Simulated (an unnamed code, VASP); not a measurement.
Two plane-wave programs on Al2O3

```
Al O
1.0
     2.35292    1.35846    4.56607
    -2.35292    1.35846    4.56607
     0.00000   -2.71692    4.56607
Al O
4 6
Direct
  0.85594 0.85594 0.85594
  0.64406 0.64406 0.64406
  0.14406 0.14406 0.14406
  0.35594 0.35594 0.35594
  0.05616 0.44384 0.75000
  0.75000 0.05616 0.44384
  0.44384 0.75000 0.05616
  0.94384 0.55616 0.25000
  0.25000 0.94384 0.55616
  0.55616 0.25000 0.94384
```

Alike in both runs: task single point; functional PBE; k mesh 6 × 6 × 6; occupations gaussian, width 0.05 eV; no spin polarisation.

```csv
,VASP,unnamed code
version,VASP 6.6.1,unnamed code
potentials or method,"VASP PAW PBE potentials, release 64 (Al, O)","scalar-relativistic, plane waves, PAW"
plane-wave cutoff (eV),520,520
valence electrons in the cell,48,48
```

|  | VASP | unnamed code | unnamed code less VASP |
| --- | --- | --- | --- |
| gap on the k mesh at the Fermi level (eV) | 5.58 | 5.58 | +0.005 |
| least direct gap on the mesh (eV) | 5.58 | 5.58 | +0.005 |
| pressure (GPa) | 2.2 | 2.3 | +0.06 |
| traceless stress, the component that is largest in VASP (GPa) | -18.79 | -18.72 | +0.074 |
| rms of the force components (eV/Å) | 0.360 | 0.358 | -0.0017 |

Atom by atom the forces differ by 0.002 eV/Å (rms over components).

How long it took:

|  | VASP | unnamed code |
| --- | --- | --- |
| wall time | not given | 11 s |
| run on | 1 core | 2 threads |
| processor | AMD EPYC 9R45 (Zen 5) | Arm Neoverse N1 |
| launch command | `mpirun -np 1 vasp_std > vasp.out` | `dft run input.yaml --threads 2 --pin off --max-ram 4096MiB --backend cpu --events-out ev --progress --plain --runs-dir out` |

Each time is that of a single run on a host shared with other jobs, which can slow it. A time includes anything else that the run computed. The unnamed code was a development build.
